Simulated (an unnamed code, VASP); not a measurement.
# Two plane-wave programs on ZrNiF6

```
Zr Ni F
1.0
     0.00000    3.99560    3.99560
     3.99560    0.00000    3.99560
     3.99560    3.99560    0.00000
Zr Ni F
1 1 6
Direct
  0.00000 0.00000 0.00000
  0.50000 0.50000 0.50000
  0.74820 0.25180 0.25180
  0.25180 0.74820 0.74820
  0.25180 0.74820 0.25180
  0.74820 0.25180 0.74820
  0.25180 0.25180 0.74820
  0.74820 0.74820 0.25180
```

Alike in both runs: task single point; functional LDA; k mesh 5 × 5 × 5; occupations methfessel-paxton of order 1, width 0.05 eV; collinear spin.

|  | VASP | unnamed code |
| --- | --- | --- |
| version | VASP 6.6.1 | unnamed code |
| potentials or method | VASP PAW LDA potentials, release 64 (Zr_sv, Ni, F), cutoff 600 eV | plane waves, PAW |
| valence electrons in the cell | 64 | 72 |

|  | VASP | unnamed code | unnamed code less VASP |
| --- | --- | --- | --- |
| gap on the k mesh at the Fermi level (eV) | 1.02 | 1.05 | +0.038 |
| net moment per atom (μB) | 0.25 | 0.25 | 0.000 |
| size of the moment on the site where the two differ most (μB) | 1.69 | 1.66 | -0.030 |

LDA's correlation is that of Perdew and Zunger in VASP and of Perdew and Wang (1992) in the unnamed code. Site moments also hang on the region over which each program counts them. VASP's potentials hold 64 valence electrons a cell and the unnamed code's 72, so a difference there can come from the potentials and not from the codes. The unnamed code's warnings: stability check not made.
